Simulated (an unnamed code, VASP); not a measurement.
Te2Mo: VASP beside the unnamed code

INCAR

```
  PREC = Accurate
  ENCUT = 600
  EDIFF = 1E-6
  ISMEAR = 0
  SIGMA = 0.02
  LREAL = F
  LASPH = T
  NELM = 100
  ALGO = Normal
  ISIF = 3
  LWAVE = F
  LCHARG = F
  GGA = PE
  IBRION = 2
  NSW = 100
  EDIFFG = -0.005
```

KPOINTS

```
regular mesh
0
Gamma
  12 12 2
```

POSCAR

```
Te2Mo
1.0
    3.5570664894      0.0000000000      0.0000000000
   -1.7785332447      3.0805099428      0.0000000000
    0.0000000000      0.0000000000     15.2047171722
Te Mo
4 2
Direct
    0.3333333333      0.6666666667      0.6310943429
    0.6666666667      0.3333333333      0.1310943429
    0.3333333333      0.6666666667      0.8689056571
    0.6666666667      0.3333333333      0.3689056571
    0.3333333333      0.6666666667      0.2500000000
    0.6666666667      0.3333333333      0.7500000000
```

Input for the unnamed code:

```yaml
crystal:
  lattice:
    - [3.5570664331, 0.0, 0.0]
    - [-1.7785332165, 3.080509894, 0.0]
    - [0.0, 0.0, 15.204718658]
  atoms:
    - { symbol: Te, position: [0.3333333333, 0.6666666667, 0.6310943552] }
    - { symbol: Te, position: [0.6666666667, 0.3333333333, 0.1310943552] }
    - { symbol: Te, position: [0.3333333333, 0.6666666667, 0.8689056448] }
    - { symbol: Te, position: [0.6666666667, 0.3333333333, 0.3689056448] }
    - { symbol: Mo, position: [0.3333333333, 0.6666666667, 0.25] }
    - { symbol: Mo, position: [0.6666666667, 0.3333333333, 0.75] }
basis:
  ecutwfc: 420
kpoints:
  mp_grid: { grid: [12, 12, 2] }
hamiltonian:
  xc: pbe
scf:
  occupations: { method: gaussian, width: 0.02 }
output:
  forces: true
  stress: true
  eigenvalues: true
  write_density: true
  write_potential: true
  elf: true
  volumetric_format: npy
relax:
  adjacent_minimum: "off"
  f_tol: 0.005
  max_steps: 80
  cell: { stress_tol: 0.05 }
```

Alike in both runs: task relaxation of cell and atoms; functional PBE; k mesh 12 × 12 × 2; occupations gaussian, width 0.02 eV; no spin polarisation.

|  | VASP | unnamed code |
| --- | --- | --- |
| version | VASP 6.6.1 | unnamed code |
| potentials or method | VASP PAW PBE potentials, release 64 (Te, Mo_sv) | scalar-relativistic, plane waves, PAW |
| plane-wave cutoff (eV) | 600 | 420 |
| valence electrons in the cell | 52 | 92 |

```csv
,VASP,unnamed code,unnamed code less VASP
"gap on the k mesh at the Fermi level, each at its own relaxed structure (eV)",1.00,1.00,0.000
relaxed volume (Å³/atom),27.76,27.77,+0.008
relaxed length of the cell vector where the two differ most in proportion (Å),15.213,15.205,-0.0086
```

VASP's potentials hold 52 valence electrons a cell and the unnamed code's 92, so a difference there can come from the potentials and not from the codes.

Neither program's run includes spin-orbit coupling.

Time and hardware:

- unnamed code: 24 s of wall time on 2 threads of an Arm Neoverse V2, started by `dft run input.yaml --threads 2 --pin off --max-ram 5120MiB --backend cpu --events-out ev --progress --plain --runs-dir out`.

Each run was timed once on a shared host, so it is rough. The unnamed code's time covers its whole relaxation, of 2 steps. The unnamed code was a development build.
